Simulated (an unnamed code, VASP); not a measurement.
**Si in VASP and in the unnamed code**

POSCAR

```
Si
1.0
    0.0210460231      2.7321321031      2.7321321031
    2.7321321031      0.0210460231      2.7321321031
    2.7321321031      2.7321321031      0.0210460231
Si
2
Direct
    0.0005024156      0.0005024156      0.0005024156
    0.2494975844      0.2494975844      0.2494975844
```

File INCAR.step1:

```
PREC = Accurate
ENCUT = 520
EDIFF = 1E-5
ISMEAR = 0
SIGMA = 0.01
LREAL = False
LASPH = True
NELM = 60
ALGO = Normal
ISIF = 2
LWAVE = True
LCHARG = False
NBANDS = 11
GGA = PE
KPAR = 2
```

The input INCAR.step2:

```
PREC = Accurate
ENCUT = 520
EDIFF = 1E-6
ISMEAR = 0
SIGMA = 0.01
LREAL = False
LASPH = True
NELM = 60
ALGO = Normal
ISIF = 2
LWAVE = False
LCHARG = False
GGA = PE
LHFCALC = True
HFSCREEN = 0.2079
PRECFOCK = Normal
NBANDS = 11
ISTART = 1
KPAR = 2
```

File KPOINTS:

```
regular mesh
0
Gamma
  8 8 8
```

Input for the unnamed code:

```yaml
crystal:
  lattice:
    - [0.0210460231, 2.7321321031, 2.7321321031]
    - [2.7321321031, 0.0210460231, 2.7321321031]
    - [2.7321321031, 2.7321321031, 0.0210460231]
  atoms:
    - { symbol: Si, position: [0.0005024156, 0.0005024156, 0.0005024156] }
    - { symbol: Si, position: [0.2494975844, 0.2494975844, 0.2494975844] }
scf:
  occupations: { method: gaussian, width: 0.01 }
  n_extra_bands: 6
output:
  eigenvalues: true
  eigenstates:
    kpoints:
      - [0, 0, 0]
      - [0.38, 0, 0.38]
      - [0.4, 0, 0.4]
      - [0.42, 0, 0.42]
      - [0.44, 0, 0.44]
      - [0.46, 0, 0.46]
      - [0.5, 0.5, 0.5]
      - [0.5, 0, 0]
    e_range: [-3, 3]
hamiltonian:
  xc: hse06
kpoints:
  mp_grid: { grid: [8, 8, 8] }
```

Alike in both runs: task single point; functional HSE06; k mesh 8 × 8 × 8; occupations gaussian, width 0.01 eV; no spin polarisation.

|  | VASP | unnamed code |
| --- | --- | --- |
| version | VASP 6.6.1 | unnamed code |
| potentials or method | VASP PAW PBE potentials, release 64 (Si) | scalar-relativistic, plane waves, PAW |
| plane-wave cutoff (eV) | 520 | 420 |
| valence electrons in the cell | 8 | 8 |

|  | VASP | unnamed code | unnamed code less VASP |
| --- | --- | --- | --- |
| gap on the k mesh at the Fermi level (eV) | 1.15 | 1.14 | -0.012 |
| least direct gap on the mesh (eV) | 3.17 | 3.16 | -0.010 |

How long it took:

- unnamed code: 84 s of wall time on 4 threads of an Intel Xeon Platinum 8259CL (Skylake/Cascade Lake), started by `dft run input.yaml --threads 4 --pin off --max-ram 8192MiB --backend cpu --events-out ev --progress --plain --runs-dir out`.

Each run was timed once on a shared host, so it is rough. A run may also have computed things that aren't shown. The unnamed code was a development build. These times show the scale of the cost.
